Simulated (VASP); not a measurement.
Input of a VASP 6.6.1 run:

File INCAR:

```
SYSTEM = LaH3
ALGO = Normal
EDIFF = 1E-6
ENCUT = 500
GGA = PS
GGA_COMPAT = .False.
ISIF = 2
ISMEAR = -1
LASPH = .True.
LCHARG = .True.
LELF = .True.
LMAXMIX = 6
LREAL = .False.
LVHAR = .True.
LWAVE = .False.
NBANDS = 15
NELM = 200
PREC = Accurate
SIGMA = 0.1
```

KPOINTS

```
k-points
0
Gamma
  11 11 11
  0 0 0
```

Contents of POSCAR:

```
LaH3
1.0
    0.0000000000      2.7028856000      2.7864800000
    2.7028856000      0.0000000000      2.7864800000
    2.7028856000      2.7028856000      0.0000000000
La H
1 3
Direct
    0.0000000000      0.0000000000      0.0000000000
    0.5000000000      0.5000000000      0.5000000000
    0.7500000000      0.7500000000      0.7500000000
    0.2500000000      0.2500000000      0.2500000000
```

Potentials or basis: VASP PAW PBE potentials, release 64 (La, H).

The run is started by

```console
$ cat potpaw_PBE.64/La/POTCAR potpaw_PBE.64/H/POTCAR > POTCAR
$ mpirun -np 1 vasp_std > vasp.out
```

Task: Predict the pressure.

Result: 1.7 GPa.

Task: Predict the band gap on the k mesh.

Result: Zero (bands 7 and 8 overlap by 0.16 eV).

Stress tensor (GPa, compression positive):
```
1.79 0.00 0.00
0.00 1.79 0.00
0.00 0.00 1.47
```

Caveat: the PAW data sets were made with another functional, which shifts forces and pressure a little; spin-orbit coupling is left out, which moves the levels of the heavy elements.

The PBEsol single point behind this (4 atoms in its input) took 2.2 min of wall time on one MPI rank of Intel Xeon (Emerald Rapids). The host was shared with other jobs.
